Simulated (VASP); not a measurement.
# Fe (Fmmm) in VASP: single point with LDA

Aim: the single point of Fe with LDA.

All numbers are computed with VASP 6.6.1; they aren't measurements. Logs are shortened: lines on timing, memory, paths and dates and some standing lists are left out, and cuts for length are marked.

## (1) The cell of the first run

The structure is orthorhombic, space group Fmmm (No. 69). The conventional cell has a = 2.997 Å, b = 3.883 Å, c = 3.930 Å, α = 90.00°, β = 90.00°, γ = 90.00°. Within 3.2 Å of Fe (site symmetry mmm) lie 14 Fe at 2.45 to 3.00 Å.

## (2) Single point, LDA, collinear spin, ferromagnetic start

File INCAR:

```
SYSTEM = Fe
PREC = Accurate
ENCUT = 600
EDIFF = 1E-6
ISMEAR = -1
SIGMA = 0.1
LREAL = .False.
LASPH = .True.
NELM = 200
ALGO = Normal
ISIF = 2
LWAVE = .False.
LCHARG = .False.
ISPIN = 2
MAGMOM = 3
LORBIT = 11
LMAXMIX = 4
NBANDS = 14
GGA_COMPAT = .False.
```

File KPOINTS:

```
regular mesh
0
Gamma
  12 12 12
  0 0 0
```

File POSCAR:

```
Fe
1.0
    0.0000000000      1.9417396906      1.9651051623
    1.4984397099      0.0000000000      1.9651051623
    1.4984397099      1.9417396906      0.0000000000
Fe
1
Direct
    0.0000000000      0.0000000000      0.0000000000
```

Potentials or basis: VASP PAW LDA potentials, release 64 (Fe).

Started as:

```
$ cat potpaw_LDA.64/Fe/POTCAR > POTCAR
$ mpirun -np 1 vasp_std > vasp.out
```

OUTCAR:

```text
SYSTEM = Fe
   PREC = Accurate
   ENCUT = 600
   EDIFF = 1E-6
   ISMEAR = -1
   LREAL = .False.
   LASPH = .True.
   NELM = 200
   ISIF = 2
   ISPIN = 2
   LORBIT = 11

 ion  position               nearest neighbor table
   1  0.000  0.000  0.000-

  LATTYP: Found a face centered orthorhombic cell.
 ALAT       =     2.9968794198
 B/A-ratio  =     1.2958410524
 C/A-ratio  =     1.3114342535

  Lattice vectors:

 A1 = (   0.0000000000,   1.9417396906,   1.9651051623)
 A2 = (   1.4984397099,   0.0000000000,   1.9651051623)
 A3 = (   1.4984397099,   1.9417396906,   0.0000000000)

Analysis of symmetry for initial positions (statically):
=====================================================================
 Subroutine PRICEL returns:
 Original cell was already a primitive cell.

 Routine SETGRP: Setting up the symmetry group for a
 face centered orthorhombic supercell.

 Subroutine GETGRP returns: Found  8 space group operations
 (whereof  8 operations were pure point group operations)
 out of a pool of  8 trial point group operations.

The static configuration has the point symmetry D_2h.

Analysis of symmetry for dynamics (positions and initial velocities):
=====================================================================
 Subroutine PRICEL returns:
 Original cell was already a primitive cell.

 Routine SETGRP: Setting up the symmetry group for a
 face centered orthorhombic supercell.

 Subroutine GETGRP returns: Found  8 space group operations
 (whereof  8 operations were pure point group operations)
 out of a pool of  8 trial point group operations.

The dynamic configuration has the point symmetry D_2h.

Analysis of structural, dynamic, and magnetic symmetry:
=====================================================================
 Subroutine PRICEL returns:
 Original cell was already a primitive cell.

 Routine SETGRP: Setting up the symmetry group for a
 face centered orthorhombic supercell.

 Subroutine GETGRP returns: Found  8 space group operations
 (whereof  8 operations were pure point group operations)
 out of a pool of  8 trial point group operations.

The overall configuration has the point symmetry D_2h.

 Subroutine INISYM returns: Found  8 space group operations
 (whereof  8 operations are pure point group operations),
 and found     1 'primitive' translations

----------------------------------------------------------------------------------------

                                     Primitive cell

  volume of cell :      11.4353

  direct lattice vectors                    reciprocal lattice vectors
     0.000000000  1.941739691  1.965105162    -0.333680426  0.257501045  0.254439309
     1.498439710  0.000000000  1.965105162     0.333680426 -0.257501045  0.254439309
     1.498439710  1.941739691  0.000000000     0.333680426  0.257501045 -0.254439309

  length of vectors
     2.762605894  2.471226388  2.452687218     0.492329947  0.492329947  0.492329947

  position of ions in fractional coordinates (direct lattice)
     0.000000000  0.000000000  0.000000000

  ion indices of the primitive-cell ions
   primitive index   ion index
                 1           1

----------------------------------------------------------------------------------------

 KPOINTS: regular mesh

Automatic generation of k-mesh.
 Grid dimensions read from file:
 generate k-points for:   12   12   12

 Generating k-lattice:

  Cartesian coordinates                     Fractional coordinates (reciprocal lattice)
    -0.027806702  0.021458420  0.021203276     0.083333333  0.000000000  0.000000000
     0.027806702 -0.021458420  0.021203276     0.000000000  0.083333333  0.000000000
     0.027806702  0.021458420 -0.021203276    -0.000000000 -0.000000000  0.083333333

  Length of vectors
     0.041027496  0.041027496  0.041027496

  Shift w.r.t. Gamma in fractional coordinates (k-lattice)
     0.000000000  0.000000000  0.000000000

 Subroutine IBZKPT returns following result:
 ===========================================

 Found    280 irreducible k-points:

 Following reciprocal coordinates:
            Coordinates               Weight
  0.000000  0.000000  0.000000      1.000000
  0.083333 -0.000000 -0.000000      8.000000
  0.166667 -0.000000 -0.000000      8.000000
  0.250000 -0.000000 -0.000000      8.000000
  0.333333 -0.000000  0.000000      8.000000
  0.416667 -0.000000 -0.000000      8.000000
[... 16 lines left out ...]
  0.500000  0.166667  0.000000      8.000000
 -0.416667  0.166667  0.000000      8.000000
 [... further k-points ...]
   k-points           NKPTS =    280   k-points in BZ     NKDIM =    280   number of bands    NBANDS=     14
   number of dos      NEDOS =    301   number of ions     NIONS =      1
   total plane-waves  NPLWV =   9600
   dimension x,y,z NGX =    24 NGY =   20 NGZ =   20
   dimension x,y,z NGXF=    48 NGYF=   40 NGZF=   40
   ions per type =               1
   NGX,Y,Z   is equivalent  to a cutoff of  14.44, 13.45, 13.56 a.u.
   NGXF,Y,Z  is equivalent  to a cutoff of  28.89, 26.91, 27.11 a.u.
 SYSTEM =  Fe
   PREC   = accura    normal or accurate (medium, high low for compatibility)
   ISTART =      0    job   : 0-new  1-cont  2-samecut
   ICHARG =      2    charge: 1-file 2-atom 10-const
   ISPIN  =      2    spin polarized calculation?
   LNONCOLLINEAR =      F non collinear calculations
   LSORBIT =      F    spin-orbit coupling
   LASPH  =      T    aspherical Exc in radial PAW
   ENCUT  =  600.0 eV  44.10 Ry    6.64 a.u.   5.52  4.94  4.90*2*pi/ulx,y,z
   NELM   =    200;   NELMIN=  2; NELMDL= -5     # of ELM steps
   EDIFF  = 0.1E-05   stopping-criterion for ELM
   LREAL  =      F    real-space projection
   EDIFFG = 0.1E-04   stopping-criterion for IOM
   NSW    =      0    number of steps for IOM
   IBRION =     -1    ionic relax: 0-MD 1-quasi-New 2-CG
   NFREE  =      0    steps in history (QN), initial steepest desc. (CG)
   ISIF   =      2    stress and relaxation
   ISYM   =      2    0-nonsym 1-usesym 2-fastsym
   POTIM  = 0.5000    time-step for ionic-motion
   TEBEG  =    0.0;   TEEND  =   0.0 temperature during run
   PSTRESS=    0.0 pullay stress
   NELECT =       8.0000    total number of electrons
   NUPDOWN=      -1.0000    fix difference up-down
   EMIN   =  10.00;   EMAX   =-10.00  energy-range for DOS
   EFERMI =   0.00;   METHOD = LEGACY
   ISMEAR =    -1;   SIGMA  =   0.10  broadening in eV -4-tet -1-fermi 0-gaus
   EFERMI_NEDOS =   21; number of points for ismear=-14 and -15
   IALGO  =     38    algorithm
   IMIX   =      4    mixing-type and parameters
     AMIX     =   0.40;   BMIX     =  1.00
     AMIX_MAG =   1.60;   BMIX_MAG =  1.00
  volume/ion in A,a.u.               =      11.44        77.17
  Fermi-wavevector in a.u.,A,eV,Ry     =   1.453303  2.746344 28.736719  2.112089
  Thomas-Fermi vector in A             =   2.570585
   LORBIT       =     11    0 simple, 1 ext, 2 COOP (PROOUT), +10 PAW based schemes
   GGA     = CA    functional components
   LHFCALC =     F    Hartree Fock is set to
   AEXX    =    0.0000 exact exchange contribution
   IVDW    =     0    specifies the selected vdW correction
   LEPSILON=     F    determine dielectric tensor
   LRPA    =     F    only Hartree local field effects (RPA)
 spin polarized calculation
  energy-cutoff  :      600.00
  volume of cell :       11.44
 maximum number of plane-waves:       394
 NGX is ok and might be reduce to    24

 number of electron       7.9999998 magnetization       2.1210223

 Free energy of the ion-electron system (eV)
  ---------------------------------------------------
  ext. energy  EPLUGINS =         0.00000000
  ---------------------------------------------------
  free energy    TOTEN  =        -9.15307809 eV

  energy without entropy =       -9.11708159  energy(sigma->0) =       -9.13507984

 E-fermi :   5.6342     XC(G=0): -13.3797

 val. band max:        5.6341125857   @ k =   0.5000   0.2500   0.2500
 cond. band min:       5.6345302083   @ k =  -0.3333   0.0833   0.1667
 fundamental gap:      0.0004176226
 Fermi energy:         5.6342251270

 spin component 1

 k-point     1 :       0.0000    0.0000    0.0000
  band No.  band energies     occupation
      1      -2.8730      1.00000
      2       3.1919      1.00000
      3       3.2915      1.00000
      4       3.6553      1.00000
      5       4.4425      0.99999
      6       4.8534      0.99959
      7      29.3360      0.00000
      8      30.8195      0.00000
      9      31.0803      0.00000
     10      35.0445      0.00000
     11      36.1105      0.00000
     12      36.2982      0.00000
     13      36.7684      0.00000
     14      36.8507      0.00000

 k-point     2 :       0.0833   -0.0000   -0.0000
  band No.  band energies     occupation
      1      -2.5948      1.00000
      2       3.2064      1.00000
      3       3.3009      1.00000
      4       3.7058      1.00000
      5       4.3991      1.00000
      6       4.8211      0.99971
      7      28.1594      0.00000
      8      29.9476      0.00000
      9      30.7340      0.00000
     10      34.0637      0.00000
     11      35.0653      0.00000
     12      35.6173      0.00000
     13      36.4187      0.00000
     14      38.6312      0.00000
[... 343 lines left out ...]
      1       1.2575      1.00000
      2       2.4729      1.00000
      3       3.3847      1.00000
      4       4.4711      0.99999
      5       5.2257      0.98346
      6       7.6895      0.00000
      7      14.2603      0.00000
      8      20.3075      0.00000
      9      25.4383      0.00000
     10      31.5733      0.00000
     11      34.8248      0.00000
     12      38.5259      0.00000
     13      44.8513      0.00000
     14      46.7315      0.00000

 k-point    24 :      -0.4167    0.1667    0.0000
  band No.  band energies     occupation
      1       1.2796      1.00000
      2       2.4663      1.00000
      3       3.5810      1.00000
      4       4.5209      0.99999
      5       5.2137      0.98531
      6       8.6601      0.00000
      7      12.7816      0.00000
      8      19.8629      0.00000
      9      25.3883      0.00000
     10      31.8723      0.00000
     11      35.5255      0.00000
     12      38.2774      0.00000
     13      43.6140      0.00000
     14      46.3458      0.00000

 [... further k-points ...]

 spin component 2

 k-point     1 :       0.0000    0.0000    0.0000
  band No.  band energies     occupation
      1      -2.4985      1.00000
      2       4.8813      0.99946
      3       5.0096      0.99807
      4       5.4733      0.83335
      5       6.5888      0.00007
      6       7.1429      0.00000
      7      29.4836      0.00000
      8      30.9928      0.00000
      9      31.2724      0.00000
     10      35.6078      0.00000
     11      36.4678      0.00000
     12      37.1202      0.00000
     13      37.5745      0.00000
     14      37.6613      0.00000

 k-point     2 :       0.0833   -0.0000   -0.0000
  band No.  band energies     occupation
      1      -2.2185      1.00000
      2       4.8926      0.99940
      3       5.0172      0.99791
      4       5.5209      0.75650
      5       6.5337      0.00012
      6       7.1041      0.00000
      7      28.5127      0.00000
      8      30.1765      0.00000
      9      31.0075      0.00000
     10      34.6666      0.00000
     11      35.6942      0.00000
     12      36.3837      0.00000
     13      36.9440      0.00000
     14      39.4253      0.00000
[... 343 lines left out ...]
      1       2.3978      1.00000
      2       4.0481      1.00000
      3       4.6327      0.99996
      4       6.5245      0.00014
      5       7.3889      0.00000
      6       9.1769      0.00000
      7      15.3220      0.00000
      8      21.0136      0.00000
      9      26.0212      0.00000
     10      32.0468      0.00000
     11      35.3730      0.00000
     12      39.1465      0.00000
     13      45.3499      0.00000
     14      47.4233      0.00000

 k-point    24 :      -0.4167    0.1667    0.0000
  band No.  band energies     occupation
      1       2.5240      1.00000
      2       4.0432      1.00000
      3       4.8521      0.99960
      4       6.5776      0.00008
      5       7.3209      0.00000
      6       9.9337      0.00000
      7      14.0015      0.00000
      8      20.5647      0.00000
      9      25.9484      0.00000
     10      32.3906      0.00000
     11      35.9753      0.00000
     12      38.9022      0.00000
     13      44.3758      0.00000
     14      46.7681      0.00000

 [... further k-points ...]
[... 5 lines left out ...]
  --------------------------------------------------------------------------------------
  -------------------------------------------------------------------------------------
  Total       -1.7544256     -1.1011214     -1.2445371      0.0000000      0.0000000      0.0000000
  in kB     -245.8099601   -154.2764706   -174.3702381      0.0000000      0.0000000      0.0000000
  external PRESSURE =    -191.4855563 kB  Pullay stress =       0.0000000 kB

 VOLUME and BASIS-vectors are now :
 -----------------------------------------------------------------------------
  energy-cutoff  :      600.00
  volume of cell :       11.44
      direct lattice vectors                 reciprocal lattice vectors
     0.000000000  1.941739691  1.965105162    -0.333680426  0.257501045  0.254439309
     1.498439710  0.000000000  1.965105162     0.333680426 -0.257501045  0.254439309
     1.498439710  1.941739691  0.000000000     0.333680426  0.257501045 -0.254439309

 POSITION                                       TOTAL-FORCE (eV/Angst)
 -----------------------------------------------------------------------------------
      0.00000      0.00000      0.00000        -0.000000      0.000000      0.000000
 -----------------------------------------------------------------------------------
    total drift:                                0.000000      0.000000      0.000000

  FREE ENERGIE OF THE ION-ELECTRON SYSTEM (eV)
  ---------------------------------------------------
  free  energy   TOTEN  =        -9.1530780876 eV

  energy  without entropy=       -9.1170815857  energy(sigma->0) =       -9.13507984

 total charge

# of ion       s       p       d       tot
------------------------------------------
    1        0.487   0.529   6.251   7.267

 magnetization (x)

# of ion       s       p       d       tot
------------------------------------------
    1       -0.010  -0.033   2.140   2.097
```

Wall time 2.1 min (1 thread of Intel Xeon 8481C, shared host); peak memory 0.19 GiB.

What came out:

```
Free energy                                           : -9.1531 eV
Pressure                                              : -19.1 GPa
Net moment                                            : 2.12 μB per cell
Site moments                                          : Fe +2.10 μB
Valence electrons inside the program's atomic spheres : Fe 7.27
```

Stress tensor (GPa, compression positive):
```
-24.58   0.00   0.00
  0.00 -15.43   0.00
  0.00   0.00 -17.44
```

Levels at points of the mesh, in eV from the Fermi level:
Spin up:
| k point | band 1 | band 2 | band 3 | band 4 | band 5 | band 6 | band 7 | band 8 | band 9 | band 10 |
| --- | --- | --- | --- | --- | --- | --- | --- | --- | --- | --- |
| (0.00, 0.00, 0.00) | -8.51 | -2.44 | -2.34 | -1.98 | -1.19 | -0.78 | 23.70 | 25.19 | 25.45 | 29.41 |
| (0.50, 0.00, 0.00) | -4.90 | -3.16 | -1.26 | -0.65 | 0.21 | 0.37 | 7.02 | 18.78 | 20.85 | 23.89 |
| (0.50, 0.50, 0.00) | -4.93 | -3.73 | -0.61 | -0.54 | 0.44 | 0.76 | 7.73 | 17.19 | 18.43 | 22.27 |
| (0.50, 0.00, 0.50) | -4.93 | -3.71 | -0.65 | -0.59 | 0.50 | 0.98 | 8.00 | 16.96 | 18.19 | 22.05 |
| (0.00, 0.50, 0.50) | -4.85 | -4.66 | 0.05 | 0.15 | 0.25 | 7.74 | 10.79 | 10.79 | 14.47 | 16.45 |
Spin down:
| k point | band 1 | band 2 | band 3 | band 4 | band 5 | band 6 | band 7 | band 8 |
| --- | --- | --- | --- | --- | --- | --- | --- | --- |
| (0.00, 0.00, 0.00) | -8.13 | -0.75 | -0.62 | -0.16 | 0.95 | 1.51 | 23.85 | 25.36 |
| (0.50, 0.00, 0.00) | -3.71 | -1.55 | 0.57 | 0.85 | 1.58 | 2.38 | 8.32 | 19.06 |
| (0.50, 0.50, 0.00) | -3.69 | -2.23 | 1.13 | 1.59 | 1.72 | 2.43 | 9.01 | 17.55 |
| (0.50, 0.00, 0.50) | -3.68 | -2.18 | 1.36 | 1.54 | 1.66 | 2.48 | 9.28 | 17.31 |
| (0.00, 0.50, 0.50) | -3.31 | -3.11 | 2.07 | 2.12 | 2.20 | 8.19 | 11.25 | 11.26 |

Caveat: the stress differs along the axes, from -25 to -15 GPa.
